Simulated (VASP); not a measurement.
Here is a VASP 6.6.1 calculation.

Contents of POSCAR:

```
Al3Cu
1.0
    2.7556511709      0.0068593713      0.0121407218
    0.0068593713      2.8282971855      0.0047033599
    0.0328311123      0.0127188925      7.5882174053
Al Cu
3 1
Direct
   -0.0228853893     -0.0222252180      0.4968470408
    0.4830251217      0.4898903899      0.2382610015
    0.4760903076      0.5384974517      0.7670720734
    0.0095014776      0.0128975920      0.0065834851
```

File INCAR.step1:

```
ALGO = Normal ; EDIFF = 1E-4
ENCUT = 520 ; GGA = PE
ISMEAR = 0 ; LASPH = T
LCHARG = F ; LREAL = F
LWAVE = T ; NBANDS = 18
NELM = 100 ; PREC = Accurate
SIGMA = 0.1
```

Contents of INCAR.step2:

```
ALGO = Normal ; EDIFF = 1E-7
ENCUT = 520 ; ISIF = 2
ISMEAR = 0 ; ISTART = 1
LASPH = T ; LCHARG = T
LELF = T ; LMIXTAU = T
LREAL = F ; LVHAR = T
LWAVE = F ; METAGGA = R2SCAN
NBANDS = 18 ; NELM = 100
PREC = Accurate ; SIGMA = 0.1
```

KPOINTS

```
k-points
0
Gamma
  4 4 2
```

Potentials or basis: VASP PAW PBE potentials, release 64 (Al, Cu).

Run with:

```console
$ cat potpaw_PBE.64/Al/POTCAR potpaw_PBE.64/Cu/POTCAR > POTCAR
$ cp INCAR.step1 INCAR
$ mpirun -np 1 vasp_std > vasp.out
$ cp INCAR.step2 INCAR
$ mpirun -np 1 vasp_std > vasp.out
```

Predict the largest force.

0.334 eV/Å.

Estimate the band gap on the k mesh.

zero (bands 10 and 11 overlap by 6.49 eV).

Stress tensor (GPa, compression positive):
```
 1.70 -0.21 -0.50
-0.21  1.84  0.10
-0.50  0.10 -7.54
```

Caveat: the k points lie up to 0.57 Å⁻¹ apart, too coarse for converged energies and pressures of a metal; the PAW data sets were made with another functional, which shifts forces and pressure a little.

Time and hardware: the r2SCAN single point behind this (4 atoms in its input) took 2.3 min (wall time) on one MPI rank of Intel Xeon 8259CL. The host was shared with other jobs.
